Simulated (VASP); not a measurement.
# In (Im-3m) in VASP: a series of runs

Runs on In. Level: LDA. Tasks: single point, relaxation of cell and atoms.

Program: VASP 6.6.1. These are calculated values, not measurements. Logs are shortened: lines on timing, memory, paths and dates and some standing lists are left out, and cuts for length are marked.

## Step 1: The cell of the first run

Symmetry: Im-3m, No. 229, cubic system. Conventional cell: a = 3.672 Å, b = 3.672 Å, c = 3.672 Å, α = 90.00°, β = 90.00°, γ = 90.00°. Within 4.2 Å of In (site symmetry m-3m) lie 14 In at 3.18 to 3.67 Å.

This isn't the form of In at room conditions, which is tetragonal.

## Step 2: Single point, LDA, non-collinear spin, zero start, spin-orbit coupling

INCAR

```
PREC = Accurate ; ENCUT = 520
EDIFF = 1E-6 ; ISMEAR = 1
SIGMA = 0.0963 ; LREAL = False
LASPH = True ; NELM = 150
ALGO = Normal ; ISIF = 2
LWAVE = False ; LCHARG = False
LNONCOLLINEAR = True ; MAGMOM = 0 0 0
LORBIT = 11 ; LSORBIT = True
GGA_COMPAT = False ; LORBMOM = True
NBANDS = 24
```

KPOINTS

```
Automatic mesh
0
Gamma
  10 10 10
```

POSCAR

```
In
1.0
   -1.8358265677      1.8358265677      1.8358265677
    1.8358265677     -1.8358265677      1.8358265677
    1.8358265677      1.8358265677     -1.8358265677
In
1
Direct
    0.0000000000      0.0000000000      0.0000000000
```

Potentials or basis: VASP PAW LDA potentials, release 64 (In_d).

Run with:

```console
$ cat potpaw_LDA.64/In_d/POTCAR > POTCAR
$ mpirun -np 1 vasp_ncl > vasp.out
```

OUTCAR:

```text
PREC = Accurate
   ENCUT = 520
   EDIFF = 1E-6
   ISMEAR = 1
   LREAL = False
   LASPH = True
   NELM = 150
   ISIF = 2
   LNONCOLLINEAR = True
   LORBIT = 11
   LSORBIT = True

 ion  position               nearest neighbor table
   1  0.000  0.000  0.000-

  LATTYP: Found a body centered cubic cell.
 ALAT       =     3.6716531354

  Lattice vectors:

 A1 = (  -1.8358265677,   1.8358265677,   1.8358265677)
 A2 = (   1.8358265677,  -1.8358265677,   1.8358265677)
 A3 = (   1.8358265677,   1.8358265677,  -1.8358265677)

Analysis of symmetry for initial positions (statically):
=====================================================================
 Subroutine PRICEL returns:
 Original cell was already a primitive cell.

 Routine SETGRP: Setting up the symmetry group for a
 body centered cubic supercell.

 Subroutine GETGRP returns: Found 48 space group operations
 (whereof 48 operations were pure point group operations)
 out of a pool of 48 trial point group operations.

The static configuration has the point symmetry O_h .

Analysis of symmetry for dynamics (positions and initial velocities):
=====================================================================
 Subroutine PRICEL returns:
 Original cell was already a primitive cell.

 Routine SETGRP: Setting up the symmetry group for a
 body centered cubic supercell.

 Subroutine GETGRP returns: Found 48 space group operations
 (whereof 48 operations were pure point group operations)
 out of a pool of 48 trial point group operations.

The dynamic configuration has the point symmetry O_h .

Analysis of structural, dynamic, and magnetic symmetry:
=====================================================================
 Subroutine PRICEL returns:
 Original cell was already a primitive cell.

 Routine SETGRP: Setting up the symmetry group for a
 body centered cubic supercell.

 Subroutine GETGRP returns: Found 48 space group operations
 (whereof 48 operations were pure point group operations)
 out of a pool of 48 trial point group operations.

The overall configuration has the point symmetry O_h .

 Subroutine INISYM returns: Found 48 space group operations
 (whereof 48 operations are pure point group operations),
 and found     1 'primitive' translations

----------------------------------------------------------------------------------------

                                     Primitive cell

  volume of cell :      24.7488

  direct lattice vectors                    reciprocal lattice vectors
    -1.835826568  1.835826568  1.835826568     0.000000000  0.272356882  0.272356882
     1.835826568 -1.835826568  1.835826568     0.272356882  0.000000000  0.272356882
     1.835826568  1.835826568 -1.835826568     0.272356882  0.272356882  0.000000000

  length of vectors
     3.179744889  3.179744889  3.179744889     0.385170796  0.385170796  0.385170796

  position of ions in fractional coordinates (direct lattice)
     0.000000000  0.000000000  0.000000000

  ion indices of the primitive-cell ions
   primitive index   ion index
                 1           1

----------------------------------------------------------------------------------------

 KPOINTS: Automatic mesh

Automatic generation of k-mesh.
 Grid dimensions read from file:
 generate k-points for:   10   10   10

 Generating k-lattice:

  Cartesian coordinates                     Fractional coordinates (reciprocal lattice)
     0.000000000  0.027235688  0.027235688     0.100000000  0.000000000  0.000000000
     0.027235688  0.000000000  0.027235688     0.000000000  0.100000000  0.000000000
     0.027235688  0.027235688  0.000000000     0.000000000  0.000000000  0.100000000

  Length of vectors
     0.038517080  0.038517080  0.038517080

  Shift w.r.t. Gamma in fractional coordinates (k-lattice)
     0.000000000  0.000000000  0.000000000

 Subroutine IBZKPT returns following result:
 ===========================================

 Found     47 irreducible k-points:

 Following reciprocal coordinates:
[... 42 lines left out ...]
   ENCUT  =  520.0 eV  38.22 Ry    6.18 a.u.   5.91  5.91  5.91*2*pi/ulx,y,z
   NELM   =    150;   NELMIN=  2; NELMDL= -5     # of ELM steps
   EDIFF  = 0.1E-05   stopping-criterion for ELM
   LREAL  =      F    real-space projection
   EDIFFG = 0.1E-04   stopping-criterion for IOM
   NSW    =      0    number of steps for IOM
   IBRION =     -1    ionic relax: 0-MD 1-quasi-New 2-CG
   NFREE  =      0    steps in history (QN), initial steepest desc. (CG)
   ISIF   =      2    stress and relaxation
   ISYM   =      2    0-nonsym 1-usesym 2-fastsym
   POTIM  = 0.5000    time-step for ionic-motion
   TEBEG  =    0.0;   TEEND  =   0.0 temperature during run
   PSTRESS=    0.0 pullay stress
   NELECT =      13.0000    total number of electrons
   NUPDOWN=      -1.0000    fix difference up-down
   EMIN   =  10.00;   EMAX   =-10.00  energy-range for DOS
   EFERMI =   0.00;   METHOD = LEGACY
   ISMEAR =     1;   SIGMA  =   0.10  broadening in eV -4-tet -1-fermi 0-gaus
   EFERMI_NEDOS =   21; number of points for ismear=-14 and -15
   IALGO  =     38    algorithm
   IMIX   =      4    mixing-type and parameters
     AMIX     =   0.40;   BMIX     =  1.00
     AMIX_MAG =   1.60;   BMIX_MAG =  1.00
  volume/ion in A,a.u.               =      24.75       167.01
  Fermi-wavevector in a.u.,A,eV,Ry     =   1.320903  2.496145 23.739242  1.744785
  Thomas-Fermi vector in A             =   2.450696
   LORBIT       =     11    0 simple, 1 ext, 2 COOP (PROOUT), +10 PAW based schemes
   GGA     = CA    functional components
   LHFCALC =     F    Hartree Fock is set to
   AEXX    =    0.0000 exact exchange contribution
   IVDW    =     0    specifies the selected vdW correction
   LEPSILON=     F    determine dielectric tensor
   LRPA    =     F    only Hartree local field effects (RPA)
 Methfessel and Paxton  Order N= 1 SIGMA  =   0.10
  energy-cutoff  :      520.00
  volume of cell :       24.75
 maximum number of plane-waves:      1364
   NGX = 11   NGY = 11   NGZ = 11

 number of electron      12.9999995 magnetization       0.0000000      0.0000000      0.0000000

 number of electron      12.9999995 magnetization      -0.0000000     -0.0000000     -0.0000000

 Free energy of the ion-electron system (eV)
  ---------------------------------------------------
  ext. energy  EPLUGINS =         0.00000000
  ---------------------------------------------------
  free energy    TOTEN  =        -3.24244545 eV

  energy without entropy =       -3.24089508  energy(sigma->0) =       -3.24192866

 E-fermi :   7.7976     XC(G=0): -10.7965

 val. band max:        7.7722660033   @ k =   0.3000   0.3000   0.0000
 cond. band min:       7.8072915001   @ k =   0.2000   0.2000   0.2000
 fundamental gap:      0.0350254968
 Fermi energy:         7.7976229092

 k-point     1 :       0.0000    0.0000    0.0000
  band No.  band energies     occupation
      1      -7.2127      1.00000
      2      -7.2127      1.00000
      3      -7.2127      1.00000
      4      -7.2127      1.00000
      5      -6.4687      1.00000
      6      -6.4687      1.00000
[... 637 lines left out ...]
     23      21.1113      0.00000
     24      21.1113      0.00000

 [... further k-points ...]

------------------------ aborting loop because EDIFF is reached ----------------------------------------

  FORCE on cell =-STRESS in cart. coord.  units (eV):
  Direction    XX          YY          ZZ          XY          YZ          ZX
  --------------------------------------------------------------------------------------
  -------------------------------------------------------------------------------------
  Total        0.0029653      0.0029653      0.0029653     -0.0000000     -0.0000000      0.0000000
  in kB        0.1919663      0.1919663      0.1919663     -0.0000000     -0.0000000      0.0000000
  external PRESSURE =       0.1919663 kB  Pullay stress =       0.0000000 kB

 VOLUME and BASIS-vectors are now :
 -----------------------------------------------------------------------------
  energy-cutoff  :      520.00
  volume of cell :       24.75
      direct lattice vectors                 reciprocal lattice vectors
    -1.835826568  1.835826568  1.835826568     0.000000000  0.272356882  0.272356882
     1.835826568 -1.835826568  1.835826568     0.272356882  0.000000000  0.272356882
     1.835826568  1.835826568 -1.835826568     0.272356882  0.272356882  0.000000000

 POSITION                                       TOTAL-FORCE (eV/Angst)
 -----------------------------------------------------------------------------------
      0.00000      0.00000      0.00000        -0.000000     -0.000000     -0.000000
 -----------------------------------------------------------------------------------
    total drift:                                0.000000      0.000000      0.000000

  FREE ENERGIE OF THE ION-ELECTRON SYSTEM (eV)
  ---------------------------------------------------
  free  energy   TOTEN  =        -3.2424454503 eV

  energy  without entropy=       -3.2408950767  energy(sigma->0) =       -3.24192866

 orbital moment (x)

 # of ion     p       d       tot
 ----------------------------------------
  1         0.000  -0.000   0.000
 ----------------------------------------
            0.000  -0.000   0.000

 orbital moment (y)

 # of ion     p       d       tot
 ----------------------------------------
  1        -0.000  -0.000  -0.000
 ----------------------------------------
           -0.000  -0.000  -0.000

 orbital moment (z)

 # of ion     p       d       tot
 ----------------------------------------
  1         0.000   0.000   0.000
 ----------------------------------------
            0.000   0.000   0.000

 Spin-Orbit-Coupling matrix elements

 Ion:    1  E_soc:     -0.0731408
 l=   1
     0.0000000    -0.0055911    -0.0055911
    -0.0055911     0.0000000    -0.0055911
    -0.0055911    -0.0055911     0.0000000
 l=   2
     0.0000000    -0.0013069     0.0000000    -0.0013069    -0.0052921
    -0.0013069     0.0000000    -0.0039691    -0.0013069    -0.0013230
     0.0000000    -0.0039691     0.0000000    -0.0039691     0.0000000
    -0.0013069    -0.0013069    -0.0039691     0.0000000    -0.0013230
    -0.0052921    -0.0013230     0.0000000    -0.0013230     0.0000000
 l=   3
     0.0000000     0.0000000     0.0000000     0.0000000     0.0000000     0.0000000     0.0000000
     0.0000000     0.0000000     0.0000000     0.0000000     0.0000000     0.0000000     0.0000000
     0.0000000     0.0000000     0.0000000     0.0000000     0.0000000     0.0000000     0.0000000
     0.0000000     0.0000000     0.0000000     0.0000000     0.0000000     0.0000000     0.0000000
     0.0000000     0.0000000     0.0000000     0.0000000     0.0000000     0.0000000     0.0000000
     0.0000000     0.0000000     0.0000000     0.0000000     0.0000000     0.0000000     0.0000000
     0.0000000     0.0000000     0.0000000     0.0000000     0.0000000     0.0000000     0.0000000

 total charge

# of ion       s       p       d       tot
------------------------------------------
    1        1.019   0.528   9.851  11.397

 magnetization (x)

# of ion       s       p       d       tot
------------------------------------------
    1        0.000   0.000   0.000   0.000

 magnetization (y)

# of ion       s       p       d       tot
------------------------------------------
    1        0.000  -0.000   0.000   0.000

 magnetization (z)

# of ion       s       p       d       tot
------------------------------------------
    1       -0.000   0.000   0.000  -0.000
```

Run time: 22 s. Hardware: 1 thread of Intel Xeon 6975P-C (Granite Rapids), shared host; peak memory 0.18 GiB.

What came out:

- Free energy: -3.2424 eV
- Pressure: 0.0 GPa
- Net moment: 0.00 μB per cell
- Valence electrons inside the program's atomic spheres: In 11.40

Moments on the atoms (μB; x, y, z):
```
In  0.00 0.00 0.00
```

(Continued in part 2 of 2.)
